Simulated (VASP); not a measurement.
# Al26InAs27 (a cell with a defect) in VASP: single point with PBE

Aim: the single point of Al26InAs27 (a cell with a defect) with PBE.

Program: VASP 6.6.1. These are calculated values, not measurements. Logs are shortened: lines on timing, memory, paths and dates and some standing lists are left out, and cuts for length are marked.

### Step 1. The cell of the first run

The cell holds a defect, 54 atoms: a = 12.008 Å, b = 12.008 Å, c = 12.008 Å, α = 60.00°, β = 60.00°, γ = 60.00°.

### Step 2. Single point, PBE

Contents of INCAR:

```
SYSTEM = Al26InAs27
  ALGO = Normal
  EDIFF = 1E-6
  ENCUT = 520
  GGA = PE
  ISIF = 2
  ISMEAR = -1
  LASPH = .TRUE.
  LCHARG = .FALSE.
  LREAL = Auto
  LWAVE = .FALSE.
  NBANDS = 146
  NELM = 60
  PREC = Accurate
  SIGMA = 0.01
```

Contents of KPOINTS:

```
k-points
0
G
  2 2 2
  0 0 0
```

Contents of POSCAR:

```
Al26InAs27
1.0
    0.0000000000      8.4912000000      8.4912000000
    8.4912000000      0.0000000000      8.4912000000
    8.4912000000      8.4912000000      0.0000000000
In Al As
1 26 27
Direct
    0.0000000000      0.0000000000      0.0000000000
   -0.0001939539     -0.0001939539      0.3355235173
   -0.0001939539     -0.0001939539      0.6648643904
   -0.0001939539      0.3355235173     -0.0001939539
   -0.0002581147      0.3334193716      0.3334193716
   -0.0001939539      0.3355235173      0.6648643904
   -0.0001939539      0.6648643904     -0.0001939539
   -0.0001939539      0.6648643904      0.3355235173
    0.0000700445      0.6666433185      0.6666433185
    0.3355235173     -0.0001939539     -0.0001939539
    0.3334193716     -0.0002581147      0.3334193716
    0.3355235173     -0.0001939539      0.6648643904
    0.3334193716      0.3334193716     -0.0002581147
    0.3334193716      0.3334193716      0.3334193716
    0.3333136126      0.3333136126      0.6666863874
    0.3355235173      0.6648643904     -0.0001939539
    0.3333136126      0.6666863874      0.3333136126
    0.3333136126      0.6666863874      0.6666863874
    0.6648643904     -0.0001939539     -0.0001939539
    0.6648643904     -0.0001939539      0.3355235173
    0.6666433185      0.0000700445      0.6666433185
    0.6648643904      0.3355235173     -0.0001939539
    0.6666863874      0.3333136126      0.3333136126
    0.6666863874      0.3333136126      0.6666863874
    0.6666433185      0.6666433185      0.0000700445
    0.6666863874      0.6666863874      0.3333136126
    0.6666433185      0.6666433185      0.6666433185
    0.0879715187      0.0879715187      0.0879715187
    0.0835973497      0.0835973497      0.4164026503
    0.0879715187      0.0879715187      0.7360854439
    0.0835973497      0.4164026503      0.0835973497
    0.0835973497      0.4164026503      0.4164026503
    0.0833344725      0.4166951906      0.7499851684
    0.0879715187      0.7360854439      0.0879715187
    0.0833344725      0.7499851684      0.4166951906
    0.0833344725      0.7499851684      0.7499851684
    0.4164026503      0.0835973497      0.0835973497
    0.4164026503      0.0835973497      0.4164026503
    0.4166951906      0.0833344725      0.7499851684
    0.4164026503      0.4164026503      0.0835973497
    0.4167043866      0.4167043866      0.4167043866
    0.4167043866      0.4167043866      0.7498868401
    0.4166951906      0.7499851684      0.0833344725
    0.4167043866      0.7498868401      0.4167043866
    0.4166951906      0.7499851684      0.7499851684
    0.7360854439      0.0879715187      0.0879715187
    0.7499851684      0.0833344725      0.4166951906
    0.7499851684      0.0833344725      0.7499851684
    0.7499851684      0.4166951906      0.0833344725
    0.7498868401      0.4167043866      0.4167043866
    0.7499851684      0.4166951906      0.7499851684
    0.7499851684      0.7499851684      0.0833344725
    0.7499851684      0.7499851684      0.4166951906
    0.7500000000      0.7500000000      0.7500000000
```

Potentials or basis: VASP PAW PBE potentials, release 64 (In_d, Al, As).

The run is started by

```sh
cat potpaw_PBE.64/In_d/POTCAR potpaw_PBE.64/Al/POTCAR potpaw_PBE.64/As/POTCAR > POTCAR
mpirun -np 1 vasp_std > vasp.out
```

OUTCAR:

```text
SYSTEM = Al26InAs27
   EDIFF = 1E-6
   ENCUT = 520
   GGA = PE
   ISIF = 2
   ISMEAR = -1
   LASPH = .TRUE.
   LREAL = Auto
   NELM = 60
   PREC = Accurate

 ion  position               nearest neighbor table
   1  0.000  0.000  0.000-  30 2.59  34 2.59  46 2.59  28 2.59
   2  1.000  1.000  0.336-  28 2.43  29 2.44  35 2.45  47 2.45
   3  1.000  1.000  0.665-  30 2.43  29 2.44  36 2.45  48 2.45
   4  1.000  0.336  1.000-  28 2.43  31 2.44  33 2.45  49 2.45
   5  1.000  0.333  0.333-  32 2.45  31 2.45  29 2.45  50 2.45
   6  1.000  0.336  0.665-  30 2.43  32 2.44  51 2.45  33 2.45
[... 46 lines left out ...]
  53  0.750  0.750  0.417-   8 2.45  20 2.45  27 2.45  26 2.45
  54  0.750  0.750  0.750-   9 2.45  21 2.45  25 2.45  27 2.45

  LATTYP: Found a face centered cubic cell.
 ALAT       =    16.9824000000

  Lattice vectors:

 A1 = (   0.0000000000,   8.4912000000,   8.4912000000)
 A2 = (   8.4912000000,   0.0000000000,   8.4912000000)
 A3 = (   8.4912000000,   8.4912000000,   0.0000000000)

Analysis of symmetry for initial positions (statically):
=====================================================================
 Subroutine PRICEL returns:
 Original cell was already a primitive cell.

 Routine SETGRP: Setting up the symmetry group for a
 face centered cubic supercell.

 Subroutine GETGRP returns: Found 24 space group operations
 (whereof 24 operations were pure point group operations)
 out of a pool of 48 trial point group operations.

The static configuration has the point symmetry T_d .

Analysis of symmetry for dynamics (positions and initial velocities):
=====================================================================
 Subroutine PRICEL returns:
 Original cell was already a primitive cell.

 Routine SETGRP: Setting up the symmetry group for a
 face centered cubic supercell.

 Subroutine GETGRP returns: Found 24 space group operations
 (whereof 24 operations were pure point group operations)
 out of a pool of 48 trial point group operations.

The dynamic configuration has the point symmetry T_d .

 Subroutine INISYM returns: Found 24 space group operations
 (whereof 24 operations are pure point group operations),
 and found     1 'primitive' translations

----------------------------------------------------------------------------------------

                                     Primitive cell

  volume of cell :    1224.4391

  direct lattice vectors                    reciprocal lattice vectors
     0.000000000  8.491200000  8.491200000    -0.058884492  0.058884492  0.058884492
     8.491200000  0.000000000  8.491200000     0.058884492 -0.058884492  0.058884492
     8.491200000  8.491200000  0.000000000     0.058884492  0.058884492 -0.058884492

  length of vectors
    12.008370201 12.008370201 12.008370201     0.101990932  0.101990932  0.101990932

  position of ions in fractional coordinates (direct lattice)
     0.000000000  0.000000000  0.000000000
     0.999806046  0.999806046  0.335523517
     0.999806046  0.999806046  0.664864390
     0.999806046  0.335523517  0.999806046
     0.999741885  0.333419372  0.333419372
     0.999806046  0.335523517  0.664864390
[... 46 lines left out ...]
     0.749985168  0.749985168  0.416695191
     0.750000000  0.750000000  0.750000000

  ion indices of the primitive-cell ions
   primitive index   ion index
                 1           1
                 2           2
                 3           3
                 4           4
                 5           5
                 6           6
[... 46 lines left out ...]
                53          53
                54          54

----------------------------------------------------------------------------------------

 KPOINTS: k-points

Automatic generation of k-mesh.
 Grid dimensions read from file:
 generate k-points for:    2    2    2

 Generating k-lattice:

  Cartesian coordinates                     Fractional coordinates (reciprocal lattice)
    -0.029442246  0.029442246  0.029442246     0.500000000  0.000000000  0.000000000
     0.029442246 -0.029442246  0.029442246     0.000000000  0.500000000  0.000000000
     0.029442246  0.029442246 -0.029442246     0.000000000  0.000000000  0.500000000

  Length of vectors
     0.050995466  0.050995466  0.050995466

  Shift w.r.t. Gamma in fractional coordinates (k-lattice)
     0.000000000  0.000000000  0.000000000

 Subroutine IBZKPT returns following result:
 ===========================================

 Found      3 irreducible k-points:

 Following reciprocal coordinates:
            Coordinates               Weight
  0.000000  0.000000  0.000000      1.000000
  0.500000  0.000000  0.000000      4.000000
  0.500000  0.500000  0.000000      3.000000
   k-points           NKPTS =      3   k-points in BZ     NKDIM =      3   number of bands    NBANDS=    146
   number of dos      NEDOS =    301   number of ions     NIONS =     54
   total plane-waves  NPLWV = 729000
   dimension x,y,z NGX =    90 NGY =   90 NGZ =   90
   dimension x,y,z NGXF=   180 NGYF=  180 NGZF=  180
   ions per type =               1  26  27
   NGX,Y,Z   is equivalent  to a cutoff of  12.46, 12.46, 12.46 a.u.
   NGXF,Y,Z  is equivalent  to a cutoff of  24.92, 24.92, 24.92 a.u.
 SYSTEM =  Al26InAs27
   PREC   = accura    normal or accurate (medium, high low for compatibility)
   ISTART =      0    job   : 0-new  1-cont  2-samecut
   ICHARG =      2    charge: 1-file 2-atom 10-const
   ISPIN  =      1    spin polarized calculation?
   LNONCOLLINEAR =      F non collinear calculations
   LSORBIT =      F    spin-orbit coupling
   LASPH  =      T    aspherical Exc in radial PAW
   ENCUT  =  520.0 eV  38.22 Ry    6.18 a.u.  22.33 22.33 22.33*2*pi/ulx,y,z
   NELM   =     60;   NELMIN=  2; NELMDL= -5     # of ELM steps
   EDIFF  = 0.1E-05   stopping-criterion for ELM
   LREAL  =      T    real-space projection
   EDIFFG = 0.1E-04   stopping-criterion for IOM
   NSW    =      0    number of steps for IOM
   IBRION =     -1    ionic relax: 0-MD 1-quasi-New 2-CG
   NFREE  =      0    steps in history (QN), initial steepest desc. (CG)
   ISIF   =      2    stress and relaxation
   ISYM   =      2    0-nonsym 1-usesym 2-fastsym
   POTIM  = 0.5000    time-step for ionic-motion
   TEBEG  =    0.0;   TEEND  =   0.0 temperature during run
   PSTRESS=    0.0 pullay stress
   NELECT =     226.0000    total number of electrons
   NUPDOWN=      -1.0000    fix difference up-down
   EMIN   =  10.00;   EMAX   =-10.00  energy-range for DOS
   EFERMI =   0.00;   METHOD = LEGACY
   ISMEAR =    -1;   SIGMA  =   0.01  broadening in eV -4-tet -1-fermi 0-gaus
   EFERMI_NEDOS =   21; number of points for ismear=-14 and -15
   IALGO  =     38    algorithm
   IMIX   =      4    mixing-type and parameters
     AMIX     =   0.40;   BMIX     =  1.00
     AMIX_MAG =   1.60;   BMIX_MAG =  1.00
  volume/ion in A,a.u.               =      22.67       153.02
  Fermi-wavevector in a.u.,A,eV,Ry     =   0.932106  1.761425 11.821032  0.868821
  Thomas-Fermi vector in A             =   2.058669
   LORBIT       =      0    0 simple, 1 ext, 2 COOP (PROOUT), +10 PAW based schemes
   GGA     = PE    functional components
   LHFCALC =     F    Hartree Fock is set to
   AEXX    =    0.0000 exact exchange contribution
   IVDW    =     0    specifies the selected vdW correction
   LEPSILON=     F    determine dielectric tensor
   LRPA    =     F    only Hartree local field effects (RPA)
 non-spin polarized calculation
  energy-cutoff  :      520.00
  volume of cell :     1224.44
 maximum number of plane-waves:     33079
 NGX is ok and might be reduce to    90

 number of electron     225.9999989 magnetization

 Free energy of the ion-electron system (eV)
  ---------------------------------------------------
  ext. energy  EPLUGINS =         0.00000000
  ---------------------------------------------------
  free energy    TOTEN  =      -250.80733680 eV

  energy without entropy =     -250.80733680  energy(sigma->0) =     -250.80733680

 E-fermi :   4.2437     XC(G=0):  -9.0750

 val. band max:        4.0041487155   @ k =   0.0000   0.0000   0.0000
 cond. band min:       5.4114093881   @ k =   0.5000   0.5000   0.0000
 fundamental gap:      1.4072606726
 Fermi energy:         4.2436693280

 k-point     1 :       0.0000    0.0000    0.0000
  band No.  band energies     occupation
      1     -10.0177      2.00000
      2     -10.0177      2.00000
      3     -10.0177      2.00000
      4      -9.8662      2.00000
      5      -9.8662      2.00000
      6      -7.9181      2.00000
[... 117 lines left out ...]
    124       6.3107      0.00000
    125       6.3299      0.00000

 k-point     2 :       0.5000    0.0000    0.0000
  band No.  band energies     occupation
      1     -10.0177      2.00000
      2     -10.0177      2.00000
      3     -10.0177      2.00000
      4      -9.8662      2.00000
      5      -9.8662      2.00000
      6      -7.6488      2.00000
[... 117 lines left out ...]
    124       7.0282      0.00000
    125       7.0282      0.00000

 k-point     3 :       0.5000    0.5000    0.0000
  band No.  band energies     occupation
      1     -10.0178      2.00000
      2     -10.0176      2.00000
      3     -10.0176      2.00000
      4      -9.8662      2.00000
      5      -9.8662      2.00000
      6      -7.5590      2.00000
[... 117 lines left out ...]
    124       7.1151      0.00000
    125       7.1556      0.00000
 [bands above 125 left out]

------------------------ aborting loop because EDIFF is reached ----------------------------------------

  FORCE on cell =-STRESS in cart. coord.  units (eV):
  Direction    XX          YY          ZZ          XY          YZ          ZX
  --------------------------------------------------------------------------------------
  -------------------------------------------------------------------------------------
  Total       26.0116276     26.0116276     26.0116276      0.0000000      0.0000000      0.0000000
  in kB       34.0361872     34.0361872     34.0361872      0.0000000      0.0000000      0.0000000
  external PRESSURE =      34.0361872 kB  Pullay stress =       0.0000000 kB

 VOLUME and BASIS-vectors are now :
 -----------------------------------------------------------------------------
  energy-cutoff  :      520.00
  volume of cell :     1224.44
      direct lattice vectors                 reciprocal lattice vectors
     0.000000000  8.491200000  8.491200000    -0.058884492  0.058884492  0.058884492
     8.491200000  0.000000000  8.491200000     0.058884492 -0.058884492  0.058884492
     8.491200000  8.491200000  0.000000000     0.058884492  0.058884492 -0.058884492

 POSITION                                       TOTAL-FORCE (eV/Angst)
 -----------------------------------------------------------------------------------
      0.00000      0.00000      0.00000         0.000000     -0.000000     -0.000000
     11.33855     11.33855     16.97911        -0.002084     -0.002084      0.000635
     14.13505     14.13505     16.97911         0.002084      0.002084      0.000635
     11.33855     16.97911     11.33855        -0.002084      0.000635     -0.002084
      5.66226     11.32014     11.32014         0.000514     -0.000514     -0.000514
      8.49449     14.13505     11.33855        -0.000635      0.002084     -0.002084
[... 46 lines left out ...]
      9.90652      9.90652     12.73655        -0.001434     -0.001434      0.003127
     12.73680     12.73680     12.73680         0.000000     -0.000000     -0.000000
 -----------------------------------------------------------------------------------
    total drift:                               -0.000003     -0.000003     -0.000003

  FREE ENERGIE OF THE ION-ELECTRON SYSTEM (eV)
  ---------------------------------------------------
  free  energy   TOTEN  =      -250.8073368022 eV

  energy  without entropy=     -250.8073368022  energy(sigma->0) =     -250.80733680
```

It took 48 min on 1 thread of Intel Xeon 8259CL, shared host; peak memory 1.4 GiB.

What came out:

```
Free energy            : -250.8073 eV
Pressure               : 3.4 GPa
Largest force          : 0.006 eV/Å
Band gap on the k mesh : 1.41 eV
```

Forces in eV/Å, atoms in the order of the input:
```
In   0.000  0.000  0.000
Al  -0.002 -0.002  0.001
Al   0.002  0.002  0.001
Al  -0.002  0.001 -0.002
Al   0.001 -0.001 -0.001
Al  -0.001  0.002 -0.002
Al   0.002  0.001  0.002
Al  -0.001 -0.002  0.002
Al   0.002 -0.002 -0.002
Al   0.001 -0.002 -0.002
Al  -0.001  0.001 -0.001
Al   0.002 -0.001 -0.002
Al  -0.001 -0.001  0.001
Al   0.001  0.001  0.001
Al   0.000  0.000  0.003
Al   0.002 -0.002 -0.001
Al   0.000  0.003  0.000
Al  -0.003  0.000  0.000
Al   0.001  0.002  0.002
Al  -0.002 -0.001  0.002
Al  -0.002  0.002 -0.002
Al  -0.002  0.002 -0.001
Al   0.003  0.000  0.000
Al   0.000 -0.003  0.000
Al  -0.002 -0.002  0.002
Al   0.000  0.000 -0.003
Al   0.002  0.002  0.002
As   0.000  0.000  0.000
As   0.000  0.000  0.001
As   0.000  0.000  0.000
As   0.000  0.001  0.000
As  -0.001  0.000  0.000
As  -0.001  0.001 -0.003
As   0.000  0.000  0.000
As  -0.001 -0.003  0.001
As   0.003  0.001  0.001
As   0.001  0.000  0.000
As   0.000 -0.001  0.000
As   0.001 -0.001 -0.003
As   0.000  0.000 -0.001
As   0.004  0.004  0.004
As  -0.004 -0.004  0.004
As   0.001 -0.003 -0.001
As  -0.004  0.004 -0.004
As   0.003 -0.001 -0.001
As   0.000  0.000  0.000
As  -0.003 -0.001  0.001
As   0.001  0.003  0.001
As  -0.003  0.001 -0.001
As   0.004 -0.004 -0.004
As  -0.001  0.003 -0.001
As   0.001  0.001  0.003
As  -0.001 -0.001  0.003
As   0.000  0.000  0.000
```

Levels at points of the mesh, in eV from the valence-band top:
```tsv
k point	band 111	band 112	band 113	band 114	band 115	band 116
(0.00, 0.00, 0.00)	0.00	0.00	0.00	1.93	1.93	1.93
(0.50, 0.00, 0.00)	-0.31	-0.22	-0.22	2.02	2.02	2.02
(0.50, 0.50, 0.00)	-0.36	-0.31	-0.31	1.41	2.25	2.90
```

Caveat: spin-orbit coupling is left out, which moves the levels of the heavy elements.
